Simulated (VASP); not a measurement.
# Nb2Te2S (Cmmm) in VASP: single point with PBE

Aim: the single point of Nb2Te2S with PBE.

Everything below comes from runs of VASP 6.6.1. Logs are shortened: lines on timing, memory, paths and dates and some standing lists are left out, and cuts for length are marked.

## (1) The cell of the first run

It takes space group Cmmm (No. 65, orthorhombic). The conventional cell has a = 6.375 Å, b = 10.965 Å, c = 4.364 Å, α = 90.00°, β = 90.00°, γ = 90.00°. Nb (site symmetry 2mm) has 1 Nb at 2.36 Å and 2 S at 2.48 Å and 2 Te at 2.77 Å within 3.1 Å. Te (site symmetry 2/m) has 2 Nb at 2.77 Å and 2 Te at 3.19 Å within 3.7 Å. Within 3.3 Å of S (site symmetry mmm) lie 4 Nb at 2.48 Å.

The cell was generated, and may not be a known phase.

## (2) Single point, PBE

INCAR

```
PREC = Accurate
ENCUT = 520
EDIFF = 1E-7
ISMEAR = 0
SIGMA = 0.1
LREAL = F
LASPH = T
NELM = 100
ALGO = Normal
ISIF = 2
LWAVE = F
LCHARG = F
GGA = PE
NBANDS = 30
```

KPOINTS

```
regular mesh
0
Gamma
  8 8 10
```

POSCAR

```
Nb2Te2S
1.0
    3.1876347984     -5.4824470530      0.0000000000
    3.1876347984      5.4824470530      0.0000000000
    0.0000000000      0.0000000000      4.3644621277
Nb Te S
2 2 1
Direct
    0.8146442829      0.8146442829      0.0000000000
    0.1853557171      0.1853557171      0.0000000000
    0.0000000000      0.5000000000      0.0000000000
    0.5000000000      0.0000000000      0.0000000000
    0.0000000000      0.0000000000      0.5000000000
```

Potentials or basis: VASP PAW PBE potentials, release 64 (Nb_sv, Te, S).

On the command line:

```
$ cat potpaw_PBE.64/Nb_sv/POTCAR potpaw_PBE.64/Te/POTCAR potpaw_PBE.64/S/POTCAR > POTCAR
$ mpirun -np 1 vasp_std > vasp.out
```

OUTCAR:

```text
PREC = Accurate
   ENCUT = 520
   EDIFF = 1E-7
   ISMEAR = 0
   LREAL = F
   LASPH = T
   NELM = 100
   ISIF = 2
   GGA = PE

 ion  position               nearest neighbor table
   1  0.815  0.815  0.000-   2 2.36   5 2.48   5 2.48   3 2.77   4 2.77
   2  0.185  0.185  0.000-   1 2.36   5 2.48   5 2.48   3 2.77   4 2.77
   3  0.000  0.500  0.000-   1 2.77   2 2.77   4 3.19   4 3.19
   4  0.500  0.000  0.000-   1 2.77   2 2.77   3 3.19   3 3.19
   5  0.000  0.000  0.500-   1 2.48   2 2.48   1 2.48   2 2.48

  LATTYP: Found a base centered orthorhombic cell.
 ALAT       =     6.3752695968
 B/A-ratio  =     1.7199106547
 C/A-ratio  =     0.6845925590

  Lattice vectors:

 A1 = (   3.1876347984,  -5.4824470530,   0.0000000000)
 A2 = (   3.1876347984,   5.4824470530,   0.0000000000)
 A3 = (   0.0000000000,   0.0000000000,   4.3644621277)

Analysis of symmetry for initial positions (statically):
=====================================================================
 Subroutine PRICEL returns:
 Original cell was already a primitive cell.

 Routine SETGRP: Setting up the symmetry group for a
 base centered orthorhombic supercell.

 Subroutine GETGRP returns: Found  8 space group operations
 (whereof  8 operations were pure point group operations)
 out of a pool of  8 trial point group operations.

The static configuration has the point symmetry D_2h.

Analysis of symmetry for dynamics (positions and initial velocities):
=====================================================================
 Subroutine PRICEL returns:
 Original cell was already a primitive cell.

 Routine SETGRP: Setting up the symmetry group for a
 base centered orthorhombic supercell.

 Subroutine GETGRP returns: Found  8 space group operations
 (whereof  8 operations were pure point group operations)
 out of a pool of  8 trial point group operations.

The dynamic configuration has the point symmetry D_2h.

 Subroutine INISYM returns: Found  8 space group operations
 (whereof  8 operations are pure point group operations),
 and found     1 'primitive' translations

----------------------------------------------------------------------------------------

                                     Primitive cell

  volume of cell :     152.5470

  direct lattice vectors                    reciprocal lattice vectors
     3.187634798 -5.482447053  0.000000000     0.156856112 -0.091200151  0.000000000
     3.187634798  5.482447053  0.000000000     0.156856112  0.091200151  0.000000000
     0.000000000  0.000000000  4.364462128     0.000000000  0.000000000  0.229123308

  length of vectors
     6.341785340  6.341785340  4.364462128     0.181442298  0.181442298  0.229123308

  position of ions in fractional coordinates (direct lattice)
     0.814644283  0.814644283  0.000000000
     0.185355717  0.185355717  0.000000000
     0.000000000  0.500000000  0.000000000
     0.500000000  0.000000000  0.000000000
     0.000000000  0.000000000  0.500000000

  ion indices of the primitive-cell ions
   primitive index   ion index
                 1           1
                 2           2
                 3           3
                 4           4
                 5           5

----------------------------------------------------------------------------------------

 KPOINTS: regular mesh

Automatic generation of k-mesh.
 Grid dimensions read from file:
 generate k-points for:    8    8   10

 Generating k-lattice:

  Cartesian coordinates                     Fractional coordinates (reciprocal lattice)
     0.019607014 -0.011400019  0.000000000     0.125000000  0.000000000  0.000000000
     0.019607014  0.011400019  0.000000000     0.000000000  0.125000000  0.000000000
     0.000000000  0.000000000  0.022912331     0.000000000  0.000000000  0.100000000

  Length of vectors
     0.022680287  0.022680287  0.022912331

  Shift w.r.t. Gamma in fractional coordinates (k-lattice)
     0.000000000  0.000000000  0.000000000

 Subroutine IBZKPT returns following result:
 ===========================================

 Found    126 irreducible k-points:

 Following reciprocal coordinates:
            Coordinates               Weight
  0.000000  0.000000  0.000000      1.000000
  0.125000  0.000000  0.000000      4.000000
  0.250000  0.000000  0.000000      4.000000
  0.375000 -0.000000  0.000000      4.000000
  0.500000  0.000000  0.000000      2.000000
  0.125000  0.125000  0.000000      2.000000
[... 16 lines left out ...]
  0.125000  0.000000  0.100000      8.000000
  0.250000  0.000000  0.100000      8.000000
 [... further k-points ...]
   k-points           NKPTS =    126   k-points in BZ     NKDIM =    126   number of bands    NBANDS=     30
   number of dos      NEDOS =    301   number of ions     NIONS =      5
   total plane-waves  NPLWV =  73728
   dimension x,y,z NGX =    48 NGY =   48 NGZ =   32
   dimension x,y,z NGXF=    96 NGYF=   96 NGZF=   64
   ions per type =               2   2   1
   NGX,Y,Z   is equivalent  to a cutoff of  12.58, 12.58, 12.19 a.u.
   NGXF,Y,Z  is equivalent  to a cutoff of  25.17, 25.17, 24.38 a.u.
 SYSTEM =  unknown system
   PREC   = accura    normal or accurate (medium, high low for compatibility)
   ISTART =      0    job   : 0-new  1-cont  2-samecut
   ICHARG =      2    charge: 1-file 2-atom 10-const
   ISPIN  =      1    spin polarized calculation?
   LNONCOLLINEAR =      F non collinear calculations
   LSORBIT =      F    spin-orbit coupling
   LASPH  =      T    aspherical Exc in radial PAW
   ENCUT  =  520.0 eV  38.22 Ry    6.18 a.u.  11.79 11.79  8.12*2*pi/ulx,y,z
   NELM   =    100;   NELMIN=  2; NELMDL= -5     # of ELM steps
   EDIFF  = 0.1E-06   stopping-criterion for ELM
   LREAL  =      F    real-space projection
   EDIFFG = 0.1E-05   stopping-criterion for IOM
   NSW    =      0    number of steps for IOM
   IBRION =     -1    ionic relax: 0-MD 1-quasi-New 2-CG
   NFREE  =      0    steps in history (QN), initial steepest desc. (CG)
   ISIF   =      2    stress and relaxation
   ISYM   =      2    0-nonsym 1-usesym 2-fastsym
   POTIM  = 0.5000    time-step for ionic-motion
   TEBEG  =    0.0;   TEEND  =   0.0 temperature during run
   PSTRESS=    0.0 pullay stress
   NELECT =      44.0000    total number of electrons
   NUPDOWN=      -1.0000    fix difference up-down
   EMIN   =  10.00;   EMAX   =-10.00  energy-range for DOS
   EFERMI =   0.00;   METHOD = LEGACY
   ISMEAR =     0;   SIGMA  =   0.10  broadening in eV -4-tet -1-fermi 0-gaus
   EFERMI_NEDOS =   21; number of points for ismear=-14 and -15
   IALGO  =     38    algorithm
   IMIX   =      4    mixing-type and parameters
     AMIX     =   0.40;   BMIX     =  1.00
     AMIX_MAG =   1.60;   BMIX_MAG =  1.00
  volume/ion in A,a.u.               =      30.51       205.89
  Fermi-wavevector in a.u.,A,eV,Ry     =   1.081661  2.044043 15.918686  1.169990
  Thomas-Fermi vector in A             =   2.217683
   LORBIT       =      0    0 simple, 1 ext, 2 COOP (PROOUT), +10 PAW based schemes
   GGA     = PE    functional components
   LHFCALC =     F    Hartree Fock is set to
   AEXX    =    0.0000 exact exchange contribution
   IVDW    =     0    specifies the selected vdW correction
   LEPSILON=     F    determine dielectric tensor
   LRPA    =     F    only Hartree local field effects (RPA)
 non-spin polarized calculation
 Gauss-broadening in eV      SIGMA  =   0.10
  energy-cutoff  :      520.00
  volume of cell :      152.55
 maximum number of plane-waves:      4140
   NGX = 23   NGY = 23   NGZ = 17

 number of electron      43.9999997 magnetization

 Free energy of the ion-electron system (eV)
  ---------------------------------------------------
  ext. energy  EPLUGINS =         0.00000000
  ---------------------------------------------------
  free energy    TOTEN  =       -30.42949160 eV

  energy without entropy =      -30.41674621  energy(sigma->0) =      -30.42311891

 E-fermi :   5.5722     XC(G=0):  -8.9785

 val. band max:        5.5711436851   @ k =   0.3750   0.3750   0.5000
 cond. band min:       5.5817549360   @ k =   0.3750  -0.0000   0.0000
 fundamental gap:      0.0106112509
 Fermi energy:         5.5721790094

 k-point     1 :       0.0000    0.0000    0.0000
  band No.  band energies     occupation
      1     -49.9844      2.00000
      2     -49.6288      2.00000
      3     -26.7243      2.00000
      4     -26.3055      2.00000
      5     -26.0953      2.00000
      6     -25.9901      2.00000
[... 22 lines left out ...]
     29       7.8685      0.00000
     30       9.6275      0.00000

 k-point     2 :       0.1250    0.0000    0.0000
  band No.  band energies     occupation
      1     -49.9844      2.00000
      2     -49.6289      2.00000
      3     -26.7227      2.00000
      4     -26.3053      2.00000
      5     -26.0950      2.00000
      6     -25.9903      2.00000
[... 22 lines left out ...]
     29       7.9503      0.00000
     30       9.3813      0.00000

 k-point     3 :       0.2500    0.0000    0.0000
  band No.  band energies     occupation
      1     -49.9843      2.00000
      2     -49.6291      2.00000
      3     -26.7189      2.00000
      4     -26.3050      2.00000
      5     -26.0943      2.00000
      6     -25.9907      2.00000
[... 22 lines left out ...]
     29       8.0531      0.00000
     30       8.9319      0.00000

 k-point     4 :       0.3750   -0.0000    0.0000
  band No.  band energies     occupation
      1     -49.9841      2.00000
      2     -49.6292      2.00000
      3     -26.7150      2.00000
      4     -26.3046      2.00000
      5     -26.0937      2.00000
      6     -25.9911      2.00000
[... 22 lines left out ...]
     29       8.1172      0.00000
     30       8.8922      0.00000

 k-point     5 :       0.5000    0.0000    0.0000
  band No.  band energies     occupation
      1     -49.9841      2.00000
      2     -49.6293      2.00000
      3     -26.7134      2.00000
      4     -26.3045      2.00000
      5     -26.0934      2.00000
      6     -25.9913      2.00000
[... 22 lines left out ...]
     29       8.1384      0.00000
     30       9.0920      0.00000
[... 526 lines left out ...]
     29       9.8157      0.00000
     30      10.2790      0.00000

 k-point    22 :       0.0000    0.0000    0.1000
  band No.  band energies     occupation
      1     -49.9844      2.00000
      2     -49.6288      2.00000
      3     -26.7239      2.00000
      4     -26.3086      2.00000
      5     -26.0952      2.00000
      6     -25.9916      2.00000
[... 22 lines left out ...]
     29       7.7906      0.00000
     30       9.9088      0.00000

 k-point    23 :       0.1250    0.0000    0.1000
  band No.  band energies     occupation
      1     -49.9843      2.00000
      2     -49.6289      2.00000
      3     -26.7223      2.00000
      4     -26.3085      2.00000
      5     -26.0949      2.00000
      6     -25.9917      2.00000
[... 22 lines left out ...]
     29       7.8841      0.00000
     30       9.5893      0.00000

 k-point    24 :       0.2500    0.0000    0.1000
  band No.  band energies     occupation
      1     -49.9842      2.00000
      2     -49.6290      2.00000
      3     -26.7184      2.00000
      4     -26.3081      2.00000
      5     -26.0942      2.00000
      6     -25.9921      2.00000
[... 22 lines left out ...]
     29       7.9602      0.00000
     30       9.0708      0.00000

 [... further k-points ...]

------------------------ aborting loop because EDIFF is reached ----------------------------------------

  FORCE on cell =-STRESS in cart. coord.  units (eV):
  Direction    XX          YY          ZZ          XY          YZ          ZX
  --------------------------------------------------------------------------------------
  -------------------------------------------------------------------------------------
  Total       -0.0761170     -0.1395015     -0.1324483      0.0000000      0.0000000      0.0000000
  in kB       -0.7994445     -1.4651623     -1.3910839      0.0000000      0.0000000      0.0000000
  external PRESSURE =      -1.2185636 kB  Pullay stress =       0.0000000 kB

 VOLUME and BASIS-vectors are now :
 -----------------------------------------------------------------------------
  energy-cutoff  :      520.00
  volume of cell :      152.55
      direct lattice vectors                 reciprocal lattice vectors
     3.187634798 -5.482447053  0.000000000     0.156856112 -0.091200151  0.000000000
     3.187634798  5.482447053  0.000000000     0.156856112  0.091200151  0.000000000
     0.000000000  0.000000000  4.364462128     0.000000000  0.000000000  0.229123308

 POSITION                                       TOTAL-FORCE (eV/Angst)
 -----------------------------------------------------------------------------------
      5.19358      0.00000      0.00000        -0.001931     -0.000000      0.000000
      1.18169      0.00000      0.00000         0.001931     -0.000000     -0.000000
      1.59382      2.74122      0.00000         0.000000     -0.000000      0.000000
      1.59382     -2.74122      0.00000         0.000000      0.000000      0.000000
      0.00000      0.00000      2.18223         0.000000     -0.000000      0.000000
 -----------------------------------------------------------------------------------
    total drift:                               -0.000000      0.000000     -0.000000

  FREE ENERGIE OF THE ION-ELECTRON SYSTEM (eV)
  ---------------------------------------------------
  free  energy   TOTEN  =       -30.4294915977 eV

  energy  without entropy=      -30.4167462141  energy(sigma->0) =      -30.42311891
```

It took 6.4 min on 1 thread of Intel Xeon Platinum 8559C (Emerald Rapids), shared host; peak memory 0.64 GiB.

Results:

```yaml
Free_energy: -30.4295 eV
Pressure: -0.1 GPa
Band_gap_on_the_k_mesh: zero (bands 22 and 23 overlap by 1.26 eV)
```

Caveat: spin-orbit coupling is left out, which moves the levels of the heavy elements.
